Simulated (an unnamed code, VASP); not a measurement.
One calculation of KI, two programs

```
K I
1.0
     4.29120    0.00000    0.00000
     0.00000    4.29120    0.00000
     0.00000    0.00000    4.46284
K I
1 1
Direct
  0.00000 0.00000 0.00000
  0.50000 0.50000 0.50000
```

Change from the starting cell: strain +0.000 along x and y, +0.040 along z, atoms carried along.

Alike in both runs: task single point; functional PBEsol; k mesh 6 × 6 × 6; occupations gaussian, width 0.05 eV; no spin polarisation.

|  | VASP | unnamed code |
| --- | --- | --- |
| version | VASP 6.6.1 | unnamed code |
| potentials or method | VASP PAW PBE potentials, release 64 (K_sv, I) | scalar-relativistic, plane waves, PAW |
| plane-wave cutoff (eV) | 520 | 420 |
| valence electrons in the cell | 16 | 26 |

The unnamed code gave:

- gap on the k mesh at the Fermi level (eV): 3.01
- least direct gap on the mesh (eV): 3.34
- pressure (GPa): -1.0
- traceless stress, the component that is largest in VASP (GPa): -0.70

Estimate VASP's values.

gap on the k mesh at the Fermi level (eV): 3.01; least direct gap on the mesh (eV): 3.33; pressure (GPa): -1.0; traceless stress, the component that is largest in VASP (GPa): -0.69.

VASP's potentials were made for PBE, not for PBEsol. VASP's potentials hold 16 valence electrons a cell and the unnamed code's 26, so a difference there can come from the potentials and not from the codes.

Neither program's run includes spin-orbit coupling.
